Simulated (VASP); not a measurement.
# MgSe (R3m) in VASP: further runs, part 2 of 2

VASP 6.6.1.

### 3 Single point, PBE (epitaxial 111 strain -4.0%)

INCAR

```
PREC = Accurate
ENCUT = 600
EDIFF = 1E-6
ISMEAR = -1
SIGMA = 0.02
LREAL = F
LASPH = T
NELM = 120
ALGO = Normal
ISIF = 2
LWAVE = F
LCHARG = T
GGA = PE
LELF = T
LVHAR = T
NBANDS = 11
GGA_COMPAT = F
```

KPOINTS

```
regular mesh
0
Gamma
  8 8 8
```

POSCAR

```
MgSe
1.0
    0.1389105638      2.9935103905      2.9935103905
    2.9935103905      0.1389105638      2.9935103905
    2.9935103905      2.9935103905      0.1389105638
Mg Se
1 1
Direct
    0.0043629483      0.0043629483      0.0043629483
    0.2456370517      0.2456370517      0.2456370517
```

Potentials or basis: VASP PAW PBE potentials, release 64 (Mg, Se).

Launch:

```console
cat potpaw_PBE.64/Mg/POTCAR potpaw_PBE.64/Se/POTCAR > POTCAR
mpirun -np 1 vasp_std > vasp.out
```

OUTCAR:

```text
PREC = Accurate
   ENCUT = 600
   EDIFF = 1E-6
   ISMEAR = -1
   LREAL = F
   LASPH = T
   NELM = 120
   ISIF = 2
   GGA = PE

 ion  position               nearest neighbor table
   1  0.004  0.004  0.004-   2 2.53   2 2.53   2 2.53   2 2.56
   2  0.246  0.246  0.246-   1 2.53   1 2.53   1 2.53   1 2.56

  LATTYP: Found a trigonal (rhomboedric) cell.
 ALAT       =     4.2357413827
 COS(alpha) =     0.5458162432

  Lattice vectors:

 A1 = (   0.1389105638,   2.9935103905,   2.9935103905)
 A2 = (   2.9935103905,   0.1389105638,   2.9935103905)
 A3 = (   2.9935103905,   2.9935103905,   0.1389105638)

Analysis of symmetry for initial positions (statically):
=====================================================================
 Subroutine PRICEL returns:
 Original cell was already a primitive cell.

 Routine SETGRP: Setting up the symmetry group for a
 trigonal (rhombohedral) supercell.

 Subroutine GETGRP returns: Found  6 space group operations
 (whereof  6 operations were pure point group operations)
 out of a pool of 12 trial point group operations.

The static configuration has the point symmetry C_3v.

Analysis of symmetry for dynamics (positions and initial velocities):
=====================================================================
 Subroutine PRICEL returns:
 Original cell was already a primitive cell.

 Routine SETGRP: Setting up the symmetry group for a
 trigonal (rhombohedral) supercell.

 Subroutine GETGRP returns: Found  6 space group operations
 (whereof  6 operations were pure point group operations)
 out of a pool of 12 trial point group operations.

The dynamic configuration has the point symmetry C_3v.

 Subroutine INISYM returns: Found  6 space group operations
 (whereof  6 operations are pure point group operations),
 and found     1 'primitive' translations

----------------------------------------------------------------------------------------

                                     Primitive cell
[... 117 lines left out ...]
   LHFCALC =     F    Hartree Fock is set to
   AEXX    =    0.0000 exact exchange contribution
   IVDW    =     0    specifies the selected vdW correction
   LEPSILON=     F    determine dielectric tensor
   LRPA    =     F    only Hartree local field effects (RPA)
 non-spin polarized calculation
  energy-cutoff  :      600.00
  volume of cell :       49.92
 maximum number of plane-waves:      1678
 NGX is ok and might be reduce to    36
   NGX = 17   NGY = 17   NGZ = 17

 number of electron       8.0000000 magnetization

 Free energy of the ion-electron system (eV)
  ---------------------------------------------------
  ext. energy  EPLUGINS =         0.00000000
  ---------------------------------------------------
  free energy    TOTEN  =        -7.44990196 eV

  energy without entropy =       -7.44990196  energy(sigma->0) =       -7.44990196

 E-fermi :   1.6044     XC(G=0):  -8.3856

 val. band max:        1.1740510187   @ k =   0.0000   0.0000   0.0000
 cond. band min:       3.7748594680   @ k =   0.0000   0.0000   0.0000
 fundamental gap:      2.6008084493
 Fermi energy:         1.6044189531

 k-point     1 :       0.0000    0.0000    0.0000
  band No.  band energies     occupation
      1     -10.7764      2.00000
      2       0.6729      2.00000
      3       1.1741      2.00000
      4       1.1741      2.00000
      5       3.7749      0.00000
      6       7.7429      0.00000
      7       8.5540      0.00000
      8       8.5540      0.00000
      9      11.4344      0.00000
     10      11.4344      0.00000
     11      13.0031      0.00000
[... 309 lines left out ...]
 k-point    24 :       0.3750    0.1250    0.1250
  band No.  band energies     occupation
      1     -10.3518      2.00000
      2      -1.3668      2.00000
      3       0.0053      2.00000
      4       0.9103      2.00000
      5       5.9622      0.00000
      6       7.8258      0.00000
      7       8.7126      0.00000
      8       8.7174      0.00000
      9      10.6802      0.00000
     10      11.9714      0.00000
     11      12.8242      0.00000

 [... further k-points ...]

------------------------ aborting loop because EDIFF is reached ----------------------------------------

  FORCE on cell =-STRESS in cart. coord.  units (eV):
  Direction    XX          YY          ZZ          XY          YZ          ZX
  --------------------------------------------------------------------------------------
  -------------------------------------------------------------------------------------
  Total        1.1866077      1.1866077      1.1866077     -0.3852000     -0.3852000     -0.3852000
  in kB       38.0851046     38.0851046     38.0851046    -12.3632949    -12.3632949    -12.3632949
  external PRESSURE =      38.0851046 kB  Pullay stress =       0.0000000 kB

 VOLUME and BASIS-vectors are now :
 -----------------------------------------------------------------------------
  energy-cutoff  :      600.00
  volume of cell :       49.92
      direct lattice vectors                 reciprocal lattice vectors
     0.138910564  2.993510391  2.993510391    -0.179127704  0.171184094  0.171184094
     2.993510391  0.138910564  2.993510391     0.171184094 -0.179127704  0.171184094
     2.993510391  2.993510391  0.138910564     0.171184094  0.171184094 -0.179127704

 POSITION                                       TOTAL-FORCE (eV/Angst)
 -----------------------------------------------------------------------------------
      0.02673      0.02673      0.02673         0.015463      0.015463      0.015463
      1.50476      1.50476      1.50476        -0.015463     -0.015463     -0.015463
 -----------------------------------------------------------------------------------
    total drift:                               -0.000264     -0.000264     -0.000264

  FREE ENERGIE OF THE ION-ELECTRON SYSTEM (eV)
  ---------------------------------------------------
  free  energy   TOTEN  =        -7.4499019647 eV

  energy  without entropy=       -7.4499019647  energy(sigma->0) =       -7.44990196
```

stdout:

```text
POSCAR found type information on POSCAR MgSe
 POSCAR found :  2 types and       2 ions
 scaLAPACK will be used
 LDA part: xc-table for (Slater+PW92), standard interpolation
 POSCAR, INCAR and KPOINTS ok, starting setup
 FFT: planning ... GRIDC
 FFT: planning ... GRID_SOFT
 FFT: planning ... GRID
 WAVECAR not read
 entering main loop
```

It took 19 s on 1 thread of Intel Xeon 6975P-C (Granite Rapids), shared host; peak memory 0.23 GiB.

Results:

```
Free energy            : -7.4499 eV
Pressure               : 3.8 GPa
Largest force          : 0.027 eV/Å
Band gap on the k mesh : 2.60 eV, direct
```

Forces in eV/Å, atoms in the order of the input:
```
Mg   0.015  0.015  0.015
Se  -0.015 -0.015 -0.015
```

Levels at points of the mesh, in eV from the valence-band top:
| k point | band 2 | band 3 | band 4 | band 5 | band 6 | band 7 |
| --- | --- | --- | --- | --- | --- | --- |
| (0.00, 0.00, 0.00) | -0.50 | 0.00 | 0.00 | 2.60 | 6.57 | 7.38 |
| (0.50, 0.00, 0.00) | -3.53 | -0.77 | -0.49 | 4.08 | 6.50 | 6.92 |
| (0.50, 0.50, 0.00) | -3.27 | -1.56 | -1.13 | 3.14 | 4.83 | 10.59 |
| (0.50, 0.50, 0.50) | -3.71 | -0.30 | -0.30 | 4.55 | 7.22 | 7.22 |

Caveat: the cell differs from its parent crystal (epitaxial 111 strain -4.0%).

### 4 Single point, PBE (epitaxial 111 strain -3.0%)

INCAR

```
SYSTEM = MgSe
  PREC = Accurate
  ENCUT = 600
  EDIFF = 1E-6
  ISMEAR = -1
  SIGMA = 0.02
  LREAL = .False.
  LASPH = .True.
  NELM = 120
  ALGO = Normal
  ISIF = 2
  LWAVE = .False.
  LCHARG = .False.
  GGA = PE
  NBANDS = 11
  GGA_COMPAT = .False.
```

KPOINTS

```
regular mesh
0
Gamma
  8 8 8
  0 0 0
```

POSCAR

```
MgSe
1.0
    0.1044980920      2.9888333336      2.9888333336
    2.9888333336      0.1044980920      2.9888333336
    2.9888333336      2.9888333336      0.1044980920
Mg Se
1 1
Direct
    0.0033613658      0.0033613658      0.0033613658
    0.2466386342      0.2466386342      0.2466386342
```

Launch:

```console
cat potpaw_PBE.64/Mg/POTCAR potpaw_PBE.64/Se/POTCAR > POTCAR
mpirun -np 1 vasp_std > vasp.out
```

Run time: 18 s. Hardware: 1 thread of Intel Xeon 6975P-C (Granite Rapids), shared host; peak memory 0.23 GiB.

The run converged. Its results:

- Free energy: -7.4758 eV
- Pressure: 3.1 GPa
- Largest force: 0.009 eV/Å
- Band gap on the k mesh: 2.63 eV, direct

Forces on the atoms (eV/Å):
```
Mg   0.005  0.005  0.005
Se  -0.005 -0.005 -0.005
```

Stress tensor (GPa, compression positive):
```
 3.07 -0.89 -0.89
-0.89  3.07 -0.89
-0.89 -0.89  3.07
```

Levels at points of the mesh, in eV from the valence-band top:
```csv
k point,band 2,band 3,band 4,band 5,band 6,band 7
"(0.00, 0.00, 0.00)",-0.36,0.00,0.00,2.63,6.69,7.31
"(0.50, 0.00, 0.00)",-3.43,-0.66,-0.46,4.12,6.61,6.92
"(0.50, 0.50, 0.00)",-3.18,-1.44,-1.12,3.23,4.84,10.67
"(0.50, 0.50, 0.50)",-3.58,-0.31,-0.31,4.47,7.15,7.15
```

Caveat: the cell differs from its parent crystal (epitaxial 111 strain -3.0%).

### 5 Summary

| cell | k mesh | smearing | gap on the mesh (eV) | pressure (GPa) | largest force (eV/Å) |
| --- | --- | --- | --- | --- | --- |
| a = 4.182 Å, angles 63.1°, 2 atoms | 4 × 4 × 4 | gaussian 0.01 eV | 2.15 | -1.1 | 0.02 |
| a = 4.236 Å, angles 56.9°, 2 atoms | 8 × 8 × 8 | fermi-dirac 0.02 eV | 2.60 | 3.8 | 0.03 |
| a = 4.228 Å, angles 57.7°, 2 atoms | 8 × 8 × 8 | fermi-dirac 0.02 eV | 2.63 | 3.1 | 0.01 |

Alike in all rows: task single point; level PBE; potentials or basis VASP PAW PBE potentials, release 64 (Mg, Se); no spin polarisation; cutoff (eV) 600.

Caveats: some runs use coarse meshes.

Absolute energies hang on the potentials; compare differences alone.
